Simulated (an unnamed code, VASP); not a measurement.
One calculation of Al5Cl2, two programs

The input INCAR:

```
SYSTEM = Al5Cl2
PREC = Accurate
ENCUT = 600
EDIFF = 1E-6
ISMEAR = 0
SIGMA = 0.1
LREAL = .FALSE.
LASPH = .TRUE.
NELM = 80
ALGO = Normal
ISIF = 3
LWAVE = .FALSE.
LCHARG = .FALSE.
GGA = PE
IBRION = 2
NSW = 100
EDIFFG = -0.01
```

The input KPOINTS:

```
regular mesh
0
G
  8 8 6
  0 0 0
```

File POSCAR:

```
Al5Cl2
1.0
    5.0304102761      0.0000000000      0.0000000000
    0.0000000000      5.0304102761      0.0000000000
    0.0000000000      0.0000000000      5.8893652386
Al Cl
5 2
Direct
    0.0000000000      0.5000000000      0.7465756938
    0.5000000000      0.0000000000      0.7465756938
    0.0000000000      0.5000000000      0.2534243062
    0.5000000000      0.0000000000      0.2534243062
    0.0000000000      0.0000000000      0.5000000000
    0.5000000000      0.5000000000      0.5000000000
    0.5000000000      0.5000000000      0.0000000000
```

Input for the unnamed code:

```yaml
crystal:
  lattice:
    - [5.0304102761, 0.0, 0.0]
    - [0.0, 5.0304102761, 0.0]
    - [0.0, 0.0, 5.8893652386]
  atoms:
    - { symbol: Al, position: [0.0, 0.5, 0.7465756938] }
    - { symbol: Al, position: [0.5, 0.0, 0.7465756938] }
    - { symbol: Al, position: [0.0, 0.5, 0.2534243062] }
    - { symbol: Al, position: [0.5, 0.0, 0.2534243062] }
    - { symbol: Al, position: [0.0, 0.0, 0.5] }
    - { symbol: Cl, position: [0.5, 0.5, 0.5] }
    - { symbol: Cl, position: [0.5, 0.5, 0.0] }
basis:
  ecutwfc: 420
kpoints:
  mp_grid: { grid: [8, 8, 6] }
hamiltonian:
  xc: pbe
scf:
  occupations: { method: gaussian, width: 0.1 }
output:
  forces: true
  stress: true
  eigenvalues: true
  write_density: true
  write_potential: true
  elf: true
  volumetric_format: npy
relax:
  adjacent_minimum: "off"
  f_tol: 0.01
  max_steps: 80
  cell: { stress_tol: 0.05 }
```

Alike in both runs: task relaxation of cell and atoms; functional PBE; k mesh 8 × 8 × 6; occupations gaussian, width 0.1 eV; no spin polarisation.

|  | VASP | unnamed code |
| --- | --- | --- |
| version | VASP 6.6.1 | unnamed code |
| potentials or method | VASP PAW PBE potentials, release 64 (Al, Cl) | scalar-relativistic, plane waves, PAW |
| plane-wave cutoff (eV) | 600 | 420 |
| valence electrons in the cell | 29 | 29 |

|  | VASP | unnamed code | unnamed code less VASP |
| --- | --- | --- | --- |
| gap on the k mesh at the Fermi level, each at its own relaxed structure (eV) | none | none | - |
| relaxed volume (Å³/atom) | 21.36 | 21.36 | -0.002 |
| relaxed length of the cell vector where the two differ most in proportion (Å) | 5.892 | 5.900 | +0.0082 |

A gap of «none» marks a metal or a gap that the smearing closes.

Cost of the runs:

|  | unnamed code | VASP |
| --- | --- | --- |
| wall time | 117 s | not given |
| run on | 1 thread | 1 core |
| processor | Intel Xeon at 2.5 GHz (Skylake/Cascade Lake) | AMD EPYC 9R45 (Zen 5) |
| launch command | `dft run input.yaml --threads 1 --pin off --max-ram 2560MiB --backend cpu --events-out ev --progress --plain --runs-dir out` | `mpirun -np 1 vasp_std > vasp.out` |

Each time is that of a single run on a host shared with other jobs, which can slow it. The unnamed code's time covers its whole relaxation, of 4 steps. The unnamed code was a development build.
